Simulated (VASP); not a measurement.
Here is a VASP 6.6.1 calculation.

INCAR

```
PREC = Accurate
ENCUT = 500
EDIFF = 1E-7
ISMEAR = -1
SIGMA = 0.15
LREAL = F
LASPH = T
NELM = 120
ALGO = Normal
ISIF = 3
LWAVE = F
LCHARG = F
GGA = CA
IBRION = 2
NSW = 80
EDIFFG = -0.001
GGA_COMPAT = F
NELMIN = 4
```

Contents of KPOINTS:

```
Automatic mesh
0
Gamma
  15 15 12
```

Contents of POSCAR:

```
TiB2
1.0
    2.9938019908      0.0000000029      0.0000000000
   -1.4969009979      2.5927085765      0.0000000000
    0.0000000000      0.0000000000      3.1591707131
Ti B
1 2
Direct
    0.0000000000      0.0000000000      0.0000000000
    0.3333333333      0.6666666667      0.5000000000
    0.6666666667      0.3333333333      0.5000000000
```

Potentials or basis: VASP PAW LDA potentials, release 64 (Ti_sv, B).

Run with:

```sh
$ cat potpaw_LDA.64/Ti_sv/POTCAR potpaw_LDA.64/B/POTCAR > POTCAR
$ mpirun -np 1 vasp_std > vasp.out
```

Question: Predict the space group after relaxing (to 0.1 Å).

Answer: P6/mmm (No. 191).

Question: What does it give for the band gap on the k mesh?

Answer: Zero (bands 9 and 10 overlap by 0.73 eV).

Question: What does it give for the relaxed volume?

Answer: 8.19 Å³/atom.

The path:
```
step  energy change (eV)  largest force (eV/Å)  pressure (GPa)  volume (Å³)
   1              0.0000                0.0000            0.73        24.52
   2              0.0000                0.0000           -0.78        24.65
   3             -0.0001                0.0000           -0.01        24.59
   4             -0.0001                0.0000            0.01        24.58
   5             -0.0001                0.0000            0.01        24.58
```

The LDA cell relaxation behind this (3 atoms in its input) took 2.7 min on one MPI rank of Intel Xeon 8481C. The host was shared with other jobs, which can slow a run.
